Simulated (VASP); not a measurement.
# F (Fd-3m) in VASP: further runs

Runs on F. Level: PBE. Tasks: single point.

Everything below comes from runs of VASP 6.6.1. Logs are shortened: lines on timing, memory, paths and dates and some standing lists are left out, and cuts for length are marked.

## Step 1: The cell of the first run

It takes space group Fd-3m (No. 227, cubic). Conventional cell: a = 4.877 Å, b = 4.877 Å, c = 4.877 Å, α = 90.00°, β = 90.00°, γ = 90.00°. Within 2.8 Å of F (site symmetry -43m) lie 4 F at 2.11 Å.

## Step 2: Single point, PBE

File INCAR:

```
SYSTEM = F
  PREC = Accurate
  ENCUT = 520
  EDIFF = 1E-6
  ISMEAR = -1
  SIGMA = 0.06122561905347299
  LREAL = .FALSE.
  LASPH = .TRUE.
  NELM = 80
  ALGO = Normal
  ISIF = 2
  LWAVE = .FALSE.
  LCHARG = .FALSE.
  GGA = PE
  NBANDS = 14
```

File KPOINTS:

```
Automatic mesh
0
G
  38 38 38
  0 0 0
```

File POSCAR:

```
F
1.0
    0.0000000000      2.4386116137      2.4386116137
    2.4386116137      0.0000000000      2.4386116137
    2.4386116137      2.4386116137      0.0000000000
F
2
Direct
    0.0000000000      0.0000000000      0.0000000000
    0.2500000000      0.2500000000      0.2500000000
```

Potentials or basis: VASP PAW PBE potentials, release 64 (F).

The run is started by

```
$ cat potpaw_PBE.64/F/POTCAR > POTCAR
$ mpirun -np 1 vasp_std > vasp.out
```

OUTCAR:

```text
SYSTEM = F
   PREC = Accurate
   ENCUT = 520
   EDIFF = 1E-6
   ISMEAR = -1
   LREAL = .FALSE.
   LASPH = .TRUE.
   NELM = 80
   ISIF = 2
   GGA = PE

 ion  position               nearest neighbor table
   1  0.000  0.000  0.000-
   2  0.250  0.250  0.250-

  LATTYP: Found a face centered cubic cell.
 ALAT       =     4.8772232274

  Lattice vectors:

 A1 = (   0.0000000000,   2.4386116137,   2.4386116137)
 A2 = (   2.4386116137,   0.0000000000,   2.4386116137)
 A3 = (   2.4386116137,   2.4386116137,   0.0000000000)

Analysis of symmetry for initial positions (statically):
=====================================================================
 Subroutine PRICEL returns:
 Original cell was already a primitive cell.

 Routine SETGRP: Setting up the symmetry group for a
 face centered cubic supercell.

 Subroutine GETGRP returns: Found 48 space group operations
 (whereof 24 operations were pure point group operations)
 out of a pool of 48 trial point group operations.

The static configuration has the point symmetry T_d .
 The point group associated with its full space group is O_h .

Analysis of symmetry for dynamics (positions and initial velocities):
=====================================================================
 Subroutine PRICEL returns:
 Original cell was already a primitive cell.

 Routine SETGRP: Setting up the symmetry group for a
 face centered cubic supercell.

 Subroutine GETGRP returns: Found 48 space group operations
 (whereof 24 operations were pure point group operations)
 out of a pool of 48 trial point group operations.

The dynamic configuration has the point symmetry T_d .
 The point group associated with its full space group is O_h .

 Subroutine INISYM returns: Found 48 space group operations
 (whereof 24 operations are pure point group operations),
 and found     1 'primitive' translations

----------------------------------------------------------------------------------------

                                     Primitive cell

  volume of cell :      29.0040

  direct lattice vectors                    reciprocal lattice vectors
     0.000000000  2.438611614  2.438611614    -0.205034700  0.205034700  0.205034700
     2.438611614  0.000000000  2.438611614     0.205034700 -0.205034700  0.205034700
     2.438611614  2.438611614  0.000000000     0.205034700  0.205034700 -0.205034700

  length of vectors
     3.448717617  3.448717617  3.448717617     0.355130517  0.355130517  0.355130517

  position of ions in fractional coordinates (direct lattice)
     0.000000000  0.000000000  0.000000000
     0.250000000  0.250000000  0.250000000

  ion indices of the primitive-cell ions
   primitive index   ion index
                 1           1
                 2           2

----------------------------------------------------------------------------------------

 KPOINTS: Automatic mesh

Automatic generation of k-mesh.
 Grid dimensions read from file:
 generate k-points for:   38   38   38

 Generating k-lattice:

  Cartesian coordinates                     Fractional coordinates (reciprocal lattice)
    -0.005395650  0.005395650  0.005395650     0.026315789  0.000000000  0.000000000
     0.005395650 -0.005395650  0.005395650     0.000000000  0.026315789  0.000000000
     0.005395650  0.005395650 -0.005395650     0.000000000  0.000000000  0.026315789

  Length of vectors
     0.009345540  0.009345540  0.009345540

  Shift w.r.t. Gamma in fractional coordinates (k-lattice)
     0.000000000  0.000000000  0.000000000

 Subroutine IBZKPT returns following result:
 ===========================================

 Found   1440 irreducible k-points:

 Following reciprocal coordinates:
            Coordinates               Weight
  0.000000  0.000000  0.000000      1.000000
  0.026316  0.000000  0.000000      8.000000
  0.052632  0.000000  0.000000      8.000000
  0.078947  0.000000  0.000000      8.000000
  0.105263  0.000000  0.000000      8.000000
  0.131579  0.000000  0.000000      8.000000
[... 16 lines left out ...]
  0.078947  0.026316  0.000000     24.000000
  0.105263  0.026316  0.000000     24.000000
 [... further k-points ...]
   k-points           NKPTS =   1440   k-points in BZ     NKDIM =   1440   number of bands    NBANDS=     14
   number of dos      NEDOS =    301   number of ions     NIONS =      2
   total plane-waves  NPLWV =  21952
   dimension x,y,z NGX =    28 NGY =   28 NGZ =   28
   dimension x,y,z NGXF=    56 NGYF=   56 NGZF=   56
   ions per type =               2
   NGX,Y,Z   is equivalent  to a cutoff of  13.50, 13.50, 13.50 a.u.
   NGXF,Y,Z  is equivalent  to a cutoff of  26.99, 26.99, 26.99 a.u.
 SYSTEM =  F
   PREC   = accura    normal or accurate (medium, high low for compatibility)
   ISTART =      0    job   : 0-new  1-cont  2-samecut
   ICHARG =      2    charge: 1-file 2-atom 10-const
   ISPIN  =      1    spin polarized calculation?
   LNONCOLLINEAR =      F non collinear calculations
   LSORBIT =      F    spin-orbit coupling
   LASPH  =      T    aspherical Exc in radial PAW
   ENCUT  =  520.0 eV  38.22 Ry    6.18 a.u.   6.41  6.41  6.41*2*pi/ulx,y,z
   NELM   =     80;   NELMIN=  2; NELMDL= -5     # of ELM steps
   EDIFF  = 0.1E-05   stopping-criterion for ELM
   LREAL  =      F    real-space projection
   EDIFFG = 0.1E-04   stopping-criterion for IOM
   NSW    =      0    number of steps for IOM
   IBRION =     -1    ionic relax: 0-MD 1-quasi-New 2-CG
   NFREE  =      0    steps in history (QN), initial steepest desc. (CG)
   ISIF   =      2    stress and relaxation
   ISYM   =      2    0-nonsym 1-usesym 2-fastsym
   POTIM  = 0.5000    time-step for ionic-motion
   TEBEG  =    0.0;   TEEND  =   0.0 temperature during run
   PSTRESS=    0.0 pullay stress
   NELECT =      14.0000    total number of electrons
   NUPDOWN=      -1.0000    fix difference up-down
   EMIN   =  10.00;   EMAX   =-10.00  energy-range for DOS
   EFERMI =   0.00;   METHOD = LEGACY
   ISMEAR =    -1;   SIGMA  =   0.06  broadening in eV -4-tet -1-fermi 0-gaus
   EFERMI_NEDOS =   21; number of points for ismear=-14 and -15
   IALGO  =     38    algorithm
   IMIX   =      4    mixing-type and parameters
     AMIX     =   0.40;   BMIX     =  1.00
     AMIX_MAG =   1.60;   BMIX_MAG =  1.00
  volume/ion in A,a.u.               =      14.50        97.86
  Fermi-wavevector in a.u.,A,eV,Ry     =   1.284197  2.426780 22.438199  1.649161
  Thomas-Fermi vector in A             =   2.416405
   LORBIT       =      0    0 simple, 1 ext, 2 COOP (PROOUT), +10 PAW based schemes
   GGA     = PE    functional components
   LHFCALC =     F    Hartree Fock is set to
   AEXX    =    0.0000 exact exchange contribution
   IVDW    =     0    specifies the selected vdW correction
   LEPSILON=     F    determine dielectric tensor
   LRPA    =     F    only Hartree local field effects (RPA)
 non-spin polarized calculation
  energy-cutoff  :      520.00
  volume of cell :       29.00
 maximum number of plane-waves:       801
 NGX is ok and might be reduce to    28

 number of electron      14.0000016 magnetization

 Free energy of the ion-electron system (eV)
  ---------------------------------------------------
  ext. energy  EPLUGINS =         0.00000000
  ---------------------------------------------------
  free energy    TOTEN  =        -1.94209297 eV

  energy without entropy =       -1.86466058  energy(sigma->0) =       -1.90337677

 E-fermi :  -4.9615     XC(G=0):  -8.1114

 val. band max:       -4.9619378297   @ k =   0.4737   0.1316   0.0000
 cond. band min:      -4.9612817340   @ k =  -0.3684   0.2895   0.0526
 fundamental gap:      0.0006560957
 Fermi energy:        -4.9615070000

 k-point     1 :       0.0000    0.0000    0.0000
  band No.  band energies     occupation
      1     -26.9118      2.00000
      2     -24.1416      2.00000
      3      -7.4269      2.00000
      4      -7.4269      2.00000
      5      -7.4269      2.00000
      6      -5.6591      1.99998
      7      -5.6591      1.99998
      8      -5.6591      1.99998
      9       5.0246      0.00000
     10      19.2558      0.00000
     11      19.2558      0.00000
     12      19.2558      0.00000
     13      20.5137      0.00000
     14      20.5144      0.00000

 k-point     2 :       0.0263    0.0000    0.0000
  band No.  band energies     occupation
      1     -26.9086      2.00000
      2     -24.1456      2.00000
      3      -7.4316      2.00000
      4      -7.4309      2.00000
      5      -7.4309      2.00000
      6      -5.6581      1.99998
      7      -5.6550      1.99998
      8      -5.6550      1.99998
      9       5.0425      0.00000
     10      19.0774      0.00000
     11      19.1639      0.00000
     12      19.1639      0.00000
     13      20.5618      0.00000
     14      20.5620      0.00000

 k-point     3 :       0.0526    0.0000    0.0000
  band No.  band energies     occupation
      1     -26.8989      2.00000
      2     -24.1576      2.00000
      3      -7.4458      2.00000
      4      -7.4426      2.00000
      5      -7.4426      2.00000
      6      -5.6549      1.99998
      7      -5.6430      1.99997
      8      -5.6430      1.99997
      9       5.0957      0.00000
     10      18.6618      0.00000
     11      18.9480      0.00000
     12      18.9480      0.00000
     13      20.5942      0.00000
     14      20.5943      0.00000
[... 324 lines left out ...]
 k-point    23 :       0.0789    0.0263    0.0000
  band No.  band energies     occupation
      1     -26.8856      2.00000
      2     -24.1734      2.00000
      3      -7.4746      2.00000
      4      -7.4710      2.00000
      5      -7.4338      2.00000
      6      -5.6711      1.99998
      7      -5.6196      1.99996
      8      -5.6151      1.99995
      9       5.1660      0.00000
     10      18.1769      0.00000
     11      18.7365      0.00000
     12      18.8175      0.00000
     13      20.5568      0.00000
     14      20.6298      0.00000

 k-point    24 :       0.1053    0.0263    0.0000
  band No.  band energies     occupation
      1     -26.8645      2.00000
      2     -24.1977      2.00000
      3      -7.5069      2.00000
      4      -7.4973      2.00000
      5      -7.4502      2.00000
      6      -5.6656      1.99998
      7      -5.5965      1.99994
      8      -5.5883      1.99993
      9       5.2756      0.00000
     10      17.6777      0.00000
     11      18.4415      0.00000
     12      18.5625      0.00000
     13      20.5883      0.00000
     14      20.6975      0.00000

 [... further k-points ...]

------------------------ aborting loop because EDIFF is reached ----------------------------------------

  FORCE on cell =-STRESS in cart. coord.  units (eV):
  Direction    XX          YY          ZZ          XY          YZ          ZX
  --------------------------------------------------------------------------------------
  -------------------------------------------------------------------------------------
  Total       -0.0966944     -0.0966944     -0.0966944      0.0000000      0.0000000      0.0000000
  in kB       -5.3413848     -5.3413848     -5.3413848      0.0000000      0.0000000      0.0000000
  external PRESSURE =      -5.3413848 kB  Pullay stress =       0.0000000 kB

 VOLUME and BASIS-vectors are now :
 -----------------------------------------------------------------------------
  energy-cutoff  :      520.00
  volume of cell :       29.00
      direct lattice vectors                 reciprocal lattice vectors
     0.000000000  2.438611614  2.438611614    -0.205034700  0.205034700  0.205034700
     2.438611614  0.000000000  2.438611614     0.205034700 -0.205034700  0.205034700
     2.438611614  2.438611614  0.000000000     0.205034700  0.205034700 -0.205034700

 POSITION                                       TOTAL-FORCE (eV/Angst)
 -----------------------------------------------------------------------------------
      0.00000      0.00000      0.00000         0.000000      0.000000      0.000000
      1.21931      1.21931      1.21931        -0.000000     -0.000000     -0.000000
 -----------------------------------------------------------------------------------
    total drift:                                0.000000      0.000000      0.000000

  FREE ENERGIE OF THE ION-ELECTRON SYSTEM (eV)
  ---------------------------------------------------
  free  energy   TOTEN  =        -1.9420929709 eV

  energy  without entropy=       -1.8646605766  energy(sigma->0) =       -1.90337677
```

Run time: 2.8 min. Hardware: 1 thread of Intel Xeon 6975P-C (Granite Rapids), shared host; peak memory 0.5 GiB.

What came out:

- Free energy: -1.9421 eV
- Pressure: -0.5 GPa
- Band gap on the k mesh: zero (bands 7 and 8 overlap by 0.96 eV)

Levels at points of the mesh, in eV from the Fermi level:
```
           k point  band 5  band 6  band 7  band 8  band 9  band 10
(0.00, 0.00, 0.00)   -2.47   -0.70   -0.70   -0.70    9.99    24.22
(0.50, 0.00, 0.00)   -2.92   -0.25   -0.23   -0.23   13.82    15.81
(0.50, 0.50, 0.00)   -1.79   -1.79    0.26    0.26   14.78    14.78
```

Caveat: the nearest neighbours stand farther apart than a usual bond.

## Step 3: Single point, PBE

This run uses another cell than the first one, of 14.79 Å³/atom.

File INCAR:

```
SYSTEM = F
  ALGO = Normal
  EDIFF = 1E-7
  ENCUT = 520
  GGA = PE
  ISIF = 2
  ISMEAR = -1
  LASPH = .TRUE.
  LCHARG = .FALSE.
  LREAL = .FALSE.
  LWAVE = .FALSE.
  NBANDS = 14
  NELM = 60
  PREC = Accurate
  SIGMA = 0.06122561905347299
```

File KPOINTS:

```
k-points
0
G
  38 38 38
  0 0 0
```

File POSCAR:

```
F
1.0
    0.0000000000      2.4547618302      2.4547618302
    2.4547618302      0.0000000000      2.4547618302
    2.4547618302      2.4547618302      0.0000000000
F
2
Direct
    0.0000000000      0.0000000000      0.0000000000
    0.2500000000      0.2500000000      0.2500000000
```

Potentials or basis: VASP PAW PBE potentials, release 64 (F).

The run is started by

```
$ cat potpaw_PBE.64/F/POTCAR > POTCAR
$ mpirun -np 1 vasp_std > vasp.out
```

Run time: 3.3 min. Hardware: 1 thread of Intel Xeon 6975P-C (Granite Rapids), shared host; peak memory 0.51 GiB.

Results (log left out):

| Item | Value |
| --- | --- |
| Free energy | -1.9408 eV |
| Pressure | -1.2 GPa |
| Band gap on the k mesh | zero (bands 7 and 8 overlap by 0.92 eV) |

Levels at points of the mesh, in eV from the Fermi level:
```csv
k point,band 3,band 4,band 5,band 6,band 7,band 8,band 9,band 10,band 11,band 12
"(0.00, 0.00, 0.00)",-2.40,-2.40,-2.40,-0.67,-0.67,-0.67,9.97,24.09,24.09,24.09
"(0.50, 0.00, 0.00)",-3.18,-2.83,-2.83,-0.25,-0.22,-0.22,13.77,15.72,21.19,21.19
"(0.50, 0.50, 0.00)",-3.33,-3.33,-1.74,-1.74,0.25,0.25,14.74,14.74,21.95,21.95
```

Caveat: the nearest neighbours stand farther apart than a usual bond.

## Step 4: Single point, PBE

This run uses another cell than the first one, of 13.92 Å³/atom.

File INCAR:

```
SYSTEM = F
PREC = Accurate ; ENCUT = 520
EDIFF = 1E-6 ; ISMEAR = -1
SIGMA = 0.06122561905347299 ; LREAL = .FALSE.
LASPH = .TRUE. ; NELM = 100
ALGO = Normal ; ISIF = 2
LWAVE = .FALSE. ; LCHARG = .FALSE.
GGA = PE ; NBANDS = 14
```

File KPOINTS:

```
Automatic mesh
0
G
  38 38 38
  0 0 0
```

File POSCAR:

```
F
1.0
    0.0000000000      2.4056533625      2.4056533625
    2.4056533625      0.0000000000      2.4056533625
    2.4056533625      2.4056533625      0.0000000000
F
2
Direct
    0.0000000000      0.0000000000      0.0000000000
    0.2500000000      0.2500000000      0.2500000000
```

The run is started by

```
$ cat potpaw_PBE.64/F/POTCAR > POTCAR
$ mpirun -np 1 vasp_std > vasp.out
```

Wall time 3.9 min (1 thread of Intel Xeon 6975P-C (Granite Rapids), shared host); peak memory 0.48 GiB.

The run converged. Its results:

| Property | Result |
| --- | --- |
| Free energy | -1.9360 eV |
| Pressure | 1.2 GPa |
| Band gap on the k mesh | zero (bands 7 and 8 overlap by 1.03 eV) |

Levels at points of the mesh, in eV from the Fermi level:
```csv
k point,band 5,band 6,band 7,band 8,band 9,band 10
"(0.00, 0.00, 0.00)",-2.61,-0.75,-0.75,-0.75,10.03,24.49
"(0.50, 0.00, 0.00)",-3.10,-0.26,-0.25,-0.25,13.92,16.00
"(0.50, 0.50, 0.00)",-1.90,-1.90,0.28,0.28,14.85,14.85
```

Caveat: the nearest neighbours stand farther apart than a usual bond.

## Step 5: Single point, PBE

This run uses another cell than the first one, of 14.21 Å³/atom.

File INCAR:

```
SYSTEM = F
ALGO     = Normal         ! electronic algorithm
EDIFF    = 1E-6           ! SCF threshold, eV
ENCUT    = 520            ! plane-wave cutoff, eV
GGA      = PE             ! functional
ISIF     = 2              ! what is computed and relaxed
ISMEAR   = -1             ! smearing method
LASPH    = .True.         ! aspherical terms in the spheres
LCHARG   = .False.        ! write CHGCAR
LREAL    = .False.        ! projectors in reciprocal space
LWAVE    = .False.        ! write WAVECAR
NBANDS   = 14             ! bands
NELM     = 60             ! most SCF steps
PREC     = Accurate       ! precision mode
SIGMA    = 0.06122561905347299 ! smearing width, eV
```

File KPOINTS:

```
k-points
0
Gamma
  38 38 38
  0 0 0
```

File POSCAR:

```
F
1.0
    0.0000000000      2.4222445997      2.4222445997
    2.4222445997      0.0000000000      2.4222445997
    2.4222445997      2.4222445997      0.0000000000
F
2
Direct
    0.0000000000      0.0000000000      0.0000000000
    0.2500000000      0.2500000000      0.2500000000
```

The run is started by

```
$ cat potpaw_PBE.64/F/POTCAR > POTCAR
$ mpirun -np 1 vasp_std > vasp.out
```

Run time: 3.1 min. Hardware: 1 thread of Intel Xeon 6975P-C (Granite Rapids), shared host; peak memory 0.49 GiB.

It converged, with:

| Item | Value |
| --- | --- |
| Free energy | -1.9406 eV |
| Pressure | 0.3 GPa |
| Band gap on the k mesh | zero (bands 7 and 8 overlap by 0.99 eV) |

Levels at points of the mesh, in eV from the Fermi level:
| k point | band 3 | band 4 | band 5 | band 6 | band 7 | band 8 | band 9 | band 10 | band 11 | band 12 |
| --- | --- | --- | --- | --- | --- | --- | --- | --- | --- | --- |
| (0.00, 0.00, 0.00) | -2.54 | -2.54 | -2.54 | -0.72 | -0.72 | -0.72 | 10.01 | 24.35 | 24.35 | 24.35 |
| (0.50, 0.00, 0.00) | -3.38 | -3.01 | -3.01 | -0.26 | -0.24 | -0.24 | 13.87 | 15.90 | 21.37 | 21.37 |
| (0.50, 0.50, 0.00) | -3.54 | -3.54 | -1.85 | -1.85 | 0.27 | 0.27 | 14.81 | 14.81 | 22.27 | 22.27 |

Caveat: the nearest neighbours stand farther apart than a usual bond.

## Step 6: Summary

| cell | gap on the mesh (eV) | pressure (GPa) |
| --- | --- | --- |
| a = 3.449 Å, angles 60.0°, 2 atoms | none | -0.5 |
| a = 3.472 Å, angles 60.0°, 2 atoms | none | -1.2 |
| a = 3.402 Å, angles 60.0°, 2 atoms | none | 1.2 |
| a = 3.426 Å, angles 60.0°, 2 atoms | none | 0.3 |

Alike in all rows: task single point; level PBE; potentials or basis VASP PAW PBE potentials, release 64 (F); no spin polarisation; k mesh 38 × 38 × 38; cutoff (eV) 520; smearing fermi-dirac 0.0612256 eV.

Caveats: the nearest neighbours stand farther apart than a usual bond.

Absolute energies hang on the potentials; compare differences alone.
